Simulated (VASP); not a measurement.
# SiC (P6_3mc) in VASP: single point with r2SCAN

Aim: the single point of SiC with r2SCAN.

All numbers are computed with VASP 6.6.1; they aren't measurements. Logs are shortened: lines on timing, memory, paths and dates and some standing lists are left out, and cuts for length are marked.

### Step 1. The cell of the first run

The structure is hexagonal, space group P6_3mc (No. 186). The conventional cell has a = 3.079 Å, b = 3.079 Å, c = 20.139 Å, α = 90.00°, β = 90.00°, γ = 120.00°. Si (site symmetry 3m) has 4 C at 1.88 to 1.89 Å within 2.5 Å. Si (site symmetry 3m) has 4 C at 1.88 to 1.89 Å within 2.5 Å. Within 2.5 Å of Si (site symmetry 3m) lie 4 C at 1.89 Å. Si (site symmetry 3m) has 4 C at 1.89 Å within 2.5 Å. Within 2.5 Å of C (site symmetry 3m) lie 4 Si at 1.88 to 1.89 Å. Within 2.5 Å of C (site symmetry 3m) lie 4 Si at 1.89 Å. C (site symmetry 3m) has 4 Si at 1.88 to 1.89 Å within 2.5 Å. Within 2.5 Å of C (site symmetry 3m) lie 4 Si at 1.89 Å.

### Step 2. Single point, r2SCAN

POSCAR reads:

```
SiC
1.0
    3.0788102666      0.0000000000      0.0000000000
   -1.5394051333      2.6663279043      0.0000000000
    0.0000000000      0.0000000000     20.1386792686
Si C
8 8
Direct
    0.3333333333      0.6666666667      0.8751930594
    0.3333333333      0.6666666667      0.6249931379
    0.0000000000      0.0000000000      0.0000980143
    0.6666666667      0.3333333333      0.7501102221
    0.6666666667      0.3333333333      0.3751930594
    0.3333333333      0.6666666667      0.2501102221
    0.0000000000      0.0000000000      0.5000980143
    0.6666666667      0.3333333333      0.1249931379
    0.3333333333      0.6666666667      0.3441190892
    0.6666666667      0.3333333333      0.2187161743
    0.6666666667      0.3333333333      0.8441190892
    0.0000000000      0.0000000000      0.5938518784
    0.3333333333      0.6666666667      0.9689204344
    0.0000000000      0.0000000000      0.0938518784
    0.3333333333      0.6666666667      0.7187161743
    0.6666666667      0.3333333333      0.4689204344
```

INCAR.step1 reads:

```
  PREC = Accurate
  ENCUT = 520
  ISMEAR = 0
  SIGMA = 0.01
  LREAL = Auto
  LASPH = True
  NELM = 80
  NBANDS = 46
  GGA = PE
  ALGO = Normal
  EDIFF = 1E-4
  LWAVE = True
  LCHARG = False
```

INCAR.step2 reads:

```
  PREC = Accurate
  ENCUT = 520
  EDIFF = 1E-6
  ISMEAR = 0
  SIGMA = 0.01
  LREAL = Auto
  LASPH = True
  NELM = 80
  ALGO = Normal
  ISIF = 2
  LWAVE = False
  LCHARG = False
  METAGGA = R2SCAN
  LMIXTAU = True
  NBANDS = 46
  ISTART = 1
```

KPOINTS reads:

```
regular mesh
0
Gamma
  12 12 2
```

Potentials or basis: VASP PAW PBE potentials, release 64 (Si, C).

The run is started by

```sh
cat potpaw_PBE.64/Si/POTCAR potpaw_PBE.64/C/POTCAR > POTCAR
cp INCAR.step1 INCAR
mpirun -np 1 vasp_std > vasp.out
cp INCAR.step2 INCAR
mpirun -np 1 vasp_std > vasp.out
```

OUTCAR:

```text
PREC = Accurate
   ENCUT = 520
   EDIFF = 1E-6
   ISMEAR = 0
   LREAL = Auto
   LASPH = True
   NELM = 80
   ISIF = 2
   METAGGA = R2SCAN
   ISTART = 1

 ion  position               nearest neighbor table
   1  0.333  0.667  0.875-  11 1.88  11 1.88  11 1.88  13 1.89   3 3.08   3 3.08   3 3.08   4 3.08
                             4 3.08   4 3.08
   2  0.333  0.667  0.625-  12 1.88  12 1.88  12 1.88  15 1.89   7 3.08   7 3.08   7 3.08   4 3.08
                             4 3.08   4 3.08
   3  0.000  0.000  0.000-  13 1.89  13 1.89  13 1.89  14 1.89   8 3.08   8 3.08   8 3.08   1 3.08
                             1 3.08   1 3.08
   4  0.667  0.333  0.750-  15 1.89  15 1.89  15 1.89  11 1.89   1 3.08   1 3.08   1 3.08   2 3.08
                             2 3.08   2 3.08
   5  0.667  0.333  0.375-   9 1.88   9 1.88   9 1.88  16 1.89   7 3.08   7 3.08   7 3.08   6 3.08
                             6 3.08   6 3.08
   6  0.333  0.667  0.250-  10 1.89  10 1.89  10 1.89   9 1.89   5 3.08   5 3.08   5 3.08   8 3.08
                             8 3.08   8 3.08
   7  0.000  0.000  0.500-  16 1.89  16 1.89  16 1.89  12 1.89   2 3.08   2 3.08   2 3.08   5 3.08
                             5 3.08   5 3.08
   8  0.667  0.333  0.125-  14 1.88  14 1.88  14 1.88  10 1.89   3 3.08   3 3.08   3 3.08   6 3.08
                             6 3.08   6 3.08
   9  0.333  0.667  0.344-   5 1.88   5 1.88   5 1.88   6 1.89
  10  0.667  0.333  0.219-   6 1.89   6 1.89   6 1.89   8 1.89
  11  0.667  0.333  0.844-   1 1.88   1 1.88   1 1.88   4 1.89
  12  0.000  0.000  0.594-   2 1.88   2 1.88   2 1.88   7 1.89
  13  0.333  0.667  0.969-   3 1.89   3 1.89   3 1.89   1 1.89
  14  0.000  0.000  0.094-   8 1.88   8 1.88   8 1.88   3 1.89
  15  0.333  0.667  0.719-   4 1.89   4 1.89   4 1.89   2 1.89
  16  0.667  0.333  0.469-   7 1.89   7 1.89   7 1.89   5 1.89

  LATTYP: Found a hexagonal cell.
 ALAT       =     3.0788102666
 C/A-ratio  =     6.5410588912

  Lattice vectors:

 A1 = (   3.0788102666,   0.0000000000,   0.0000000000)
 A2 = (  -1.5394051333,   2.6663279043,   0.0000000000)
 A3 = (   0.0000000000,   0.0000000000,  20.1386792686)

Analysis of symmetry for initial positions (statically):
=====================================================================
 Subroutine PRICEL returns:
 Original cell was already a primitive cell.

 Routine SETGRP: Setting up the symmetry group for a
 hexagonal supercell.

 Subroutine GETGRP returns: Found 12 space group operations
 (whereof  6 operations were pure point group operations)
 out of a pool of 24 trial point group operations.

The static configuration has the point symmetry C_3v.
[... 152 lines left out ...]
   TEBEG  =    0.0;   TEEND  =   0.0 temperature during run
   PSTRESS=    0.0 pullay stress
   NELECT =      64.0000    total number of electrons
   NUPDOWN=      -1.0000    fix difference up-down
   EMIN   =  10.00;   EMAX   =-10.00  energy-range for DOS
   EFERMI =   0.00;   METHOD = LEGACY
   ISMEAR =     0;   SIGMA  =   0.01  broadening in eV -4-tet -1-fermi 0-gaus
   EFERMI_NEDOS =   21; number of points for ismear=-14 and -15
   IALGO  =     38    algorithm
   IMIX   =      4    mixing-type and parameters
     AMIX     =   0.40;   BMIX     =  1.00
     AMIX_MAG =   1.60;   BMIX_MAG =  1.00
  volume/ion in A,a.u.               =      10.33        69.73
  Fermi-wavevector in a.u.,A,eV,Ry     =   1.193143  2.254712 19.369106  1.423589
  Thomas-Fermi vector in A             =   2.329164
   LORBIT       =      0    0 simple, 1 ext, 2 COOP (PROOUT), +10 PAW based schemes
   METAGGA = R2SCAN    functional components
   LHFCALC =     F    Hartree Fock is set to
   AEXX    =    0.0000 exact exchange contribution
   IVDW    =     0    specifies the selected vdW correction
   LEPSILON=     F    determine dielectric tensor
   LRPA    =     F    only Hartree local field effects (RPA)
 non-spin polarized calculation
 Gauss-broadening in eV      SIGMA  =   0.01
  energy-cutoff  :      520.00
  volume of cell :      165.32
 maximum number of plane-waves:      4484
 NGX is ok and might be reduce to    24

 number of electron      63.9999998 magnetization

 Free energy of the ion-electron system (eV)
  ---------------------------------------------------
  ext. energy  EPLUGINS =         0.00000000
  ---------------------------------------------------
  free energy    TOTEN  =      -154.62606110 eV

  energy without entropy =     -154.62606110  energy(sigma->0) =     -154.62606110

 E-fermi :   8.1217     XC(G=0): -11.9386

 val. band max:        8.0346469045   @ k =   0.0000   0.0000   0.0000
 cond. band min:      10.1759486622   @ k =   0.5000  -0.0000   0.0000
 fundamental gap:      2.1413017577
 Fermi energy:         8.1216605023

 k-point     1 :       0.0000    0.0000    0.0000
  band No.  band energies     occupation
      1      -8.1991      2.00000
      2      -7.9016      2.00000
      3      -7.8642      2.00000
      4      -6.9713      2.00000
      5      -6.9523      2.00000
      6      -5.5922      2.00000
[... 1117 lines left out ...]
     43      15.4210      0.00000
     44      15.4210      0.00000

 [... further k-points ...]

 [bands above 44 left out]

------------------------ aborting loop because EDIFF is reached ----------------------------------------

  FORCE on cell =-STRESS in cart. coord.  units (eV):
  Direction    XX          YY          ZZ          XY          YZ          ZX
  --------------------------------------------------------------------------------------
  -------------------------------------------------------------------------------------
  Total       -0.1371046     -0.1371046     -0.2386982      0.0000000      0.0000000      0.0000000
  in kB       -1.3287251     -1.3287251     -2.3133011      0.0000000      0.0000000      0.0000000
  external PRESSURE =      -1.6569171 kB  Pullay stress =       0.0000000 kB

 VOLUME and BASIS-vectors are now :
 -----------------------------------------------------------------------------
  energy-cutoff  :      520.00
  volume of cell :      165.32
      direct lattice vectors                 reciprocal lattice vectors
     3.078810267  0.000000000  0.000000000     0.324800788  0.187523822  0.000000000
    -1.539405133  2.666327904  0.000000000     0.000000000  0.375047645  0.000000000
     0.000000000  0.000000000 20.138679269     0.000000000  0.000000000  0.049655689

 POSITION                                       TOTAL-FORCE (eV/Angst)
 -----------------------------------------------------------------------------------
     -0.00000      1.77755     17.62523        -0.000000      0.000000      0.000552
     -0.00000      1.77755     12.58654         0.000000      0.000000     -0.001287
      0.00000      0.00000      0.00197        -0.000000     -0.000000     -0.002946
      1.53941      0.88878     15.10623         0.000000     -0.000000     -0.006123
      1.53941      0.88878      7.55589         0.000000     -0.000000      0.000552
     -0.00000      1.77755      5.03689        -0.000000      0.000000     -0.006123
[... 8 lines left out ...]
     -0.00000      1.77755     14.47399        -0.000000     -0.000000      0.014027
      1.53941      0.88878      9.44344        -0.000000     -0.000000     -0.002425
 -----------------------------------------------------------------------------------
    total drift:                               -0.000000     -0.000000      0.019663

  FREE ENERGIE OF THE ION-ELECTRON SYSTEM (eV)
  ---------------------------------------------------
  free  energy   TOTEN  =      -154.6260611033 eV

  energy  without entropy=     -154.6260611033  energy(sigma->0) =     -154.62606110
```

Wall time 26 min (1 thread of Intel Xeon 8259CL, shared host); peak memory 0.4 GiB.

What came out:

- Free energy: -154.6261 eV
- Pressure: -0.2 GPa
- Largest force: 0.014 eV/Å
- Band gap on the k mesh: 2.14 eV (least direct gap 3.29 eV)

Forces on the atoms (eV/Å):
```
Si   0.000  0.000  0.001
Si   0.000  0.000 -0.001
Si   0.000  0.000 -0.003
Si   0.000  0.000 -0.006
Si   0.000  0.000  0.001
Si   0.000  0.000 -0.006
Si   0.000  0.000 -0.003
Si   0.000  0.000 -0.001
C    0.000  0.000 -0.006
C    0.000  0.000  0.014
C    0.000  0.000 -0.006
C    0.000  0.000  0.004
C    0.000  0.000 -0.002
C    0.000  0.000  0.004
C    0.000  0.000  0.014
C    0.000  0.000 -0.002
```

Levels at points of the mesh, in eV from the valence-band top:
```
           k point  band 30  band 31  band 32  band 33  band 34  band 35
(0.00, 0.00, 0.00)    -0.03     0.00     0.00     5.79     5.86     6.18
(0.50, 0.00, 0.00)    -1.58    -1.47    -1.15     2.14     2.35     3.29
(0.00, 0.00, 0.50)    -0.06    -0.06    -0.06     5.82     5.82     6.29
(0.50, 0.00, 0.50)    -1.69    -1.27    -1.27     2.27     2.27     3.34
```

Caveat: the PAW data sets were made with another functional, which shifts forces and pressure a little.
